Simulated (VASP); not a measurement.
FeO: single point with PBEsol

FeO:

```xyz
2
Lattice="1.4702 0.8488 2.4020 -1.4702 0.8488 2.4020 0.0000 -1.6976 2.4020" Properties=species:S:1:pos:R:3 pbc="T T T"
Fe    0.0000    0.0000    0.0000
O     0.0000    0.0000    3.6029
```

```
Program             : VASP 6.6.1
Task                : single point
Functional          : PBEsol
Potentials or basis : VASP PAW PBE potentials, release 64 (Fe, O)
Cutoff              : 520 eV
k mesh              : 18 × 18 × 18
Occupations         : gaussian, width 0.1 eV
Spin                : collinear spin, ferromagnetic start
Starting moments    : [3.76, 0.37] μB
```

```yaml
Pressure: 14.8 GPa
Net_moment: 3.95 μB per cell
Site_moments: Fe +3.56; O +0.31 μB
Valence_electrons_inside_the_program's_atomic_spheres: Fe 6.95; O 5.03
```

Levels at points of the mesh, in eV from the Fermi level:
Spin up:
```tsv
k point	band 7	band 8	band 9	band 10	band 11	band 12
(0.00, 0.00, 0.00)	-3.98	-3.67	-3.67	0.66	15.61	17.81
(0.50, 0.00, 0.00)	-2.33	0.07	0.08	4.23	9.48	13.20
(0.50, 0.50, 0.00)	-2.62	-2.62	-2.45	6.03	9.36	11.23
(0.50, 0.50, 0.50)	-2.34	0.07	0.07	4.24	9.47	13.21
```
Spin down:
```
           k point  band 2  band 3  band 4  band 5  band 6  band 7  band 8  band 9
(0.00, 0.00, 0.00)   -3.61   -3.60   -3.60   -0.92   -0.92   -0.92    0.05    0.05
(0.50, 0.00, 0.00)   -8.95   -5.85   -5.85    0.46    0.46    0.72    3.17    3.17
(0.50, 0.50, 0.00)   -7.68   -4.92   -4.92   -2.61    0.71    0.88    0.88    1.37
(0.50, 0.50, 0.50)   -8.95   -5.85   -5.85    0.46    0.46    0.72    3.16    3.16
```

It took 4.5 min on 1 thread of Intel(R) Xeon(R) Platinum 8259CL CPU @ 2.50GHz (Skylake/Cascade Lake), with other jobs on the host, peak memory 0.4 GiB.

Caveat: the cell stands under pressure; the PAW data sets were made with another functional, which shifts forces and pressure a little; a cell with one magnetic atom can't hold antiferromagnetic order, which such compounds often take; semilocal functionals often make such compounds metallic where correlation or magnetic order opens a gap, which also shifts bond lengths. With open d or f shells a metallic result of PBEsol can be an artefact of self-interaction; +U or a hybrid may open a gap.
